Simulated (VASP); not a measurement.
Write the native input for VASP 6.6.1 that does the following.

```yaml
Task: electric field gradients
Functional: PBE
Potentials_or_basis: VASP PAW PBE potentials, release 64 (Ba_sv, O_h)
Cutoff: 1000 eV
k_mesh: 9 × 9 × 9
Occupations: fermi-dirac, width 0.02 eV
Spin: no spin polarisation
Dipole_correction: no
Further_INCAR_settings: ALGO = Normal; EDIFF = 1e-08; NBANDS = 15
```

The structure of BaO lies in POSCAR:

```
BaO
1.0
    0.0000000000      2.7033808244      2.7033808244
    2.7033808244      0.0000000000      2.7033808244
    2.7033808244      2.7033808244      0.0000000000
Ba O
1 1
Direct
    0.0000000000      0.0000000000      0.0000000000
    0.5000000000      0.5000000000      0.5000000000
```

One way to write it, as run:

INCAR

```
SYSTEM = BaO
PREC = Accurate
ENCUT = 1000
EDIFF = 1E-8
ISMEAR = -1
SIGMA = 0.02
LREAL = .False.
LASPH = .True.
NELM = 120
ALGO = Normal
ISIF = 2
LWAVE = .False.
LCHARG = .False.
GGA = PE
LEFG = .True.
NBANDS = 15
GGA_COMPAT = .False.
```

KPOINTS

```
Automatic mesh
0
Gamma
  9 9 9
  0 0 0
```

Potentials or basis: VASP PAW PBE potentials, release 64 (Ba_sv, O_h).

Run with:

```console
$ cat potpaw_PBE.64/Ba_sv/POTCAR potpaw_PBE.64/O_h/POTCAR > POTCAR
$ mpirun -np 1 vasp_std > vasp.out
```

Results of the run:

| Quantity | Value |
| --- | --- |
| Pressure | 10.1 GPa |
| Band gap on the k mesh | 1.79 eV (least direct gap 1.92 eV) |
| Largest electric field gradient by atom | under 0.05 V/Å² on every atom |

Caveat: the cell stands under pressure; spin-orbit coupling is left out, which moves the levels of the heavy elements; an odd mesh through Γ misses points on the zone boundary, where band edges can lie.

Wall time 42 s on 1 thread of Intel(R) Xeon(R) Platinum 8488C (Sapphire Rapids) (shared host), peak memory 0.27 GiB.
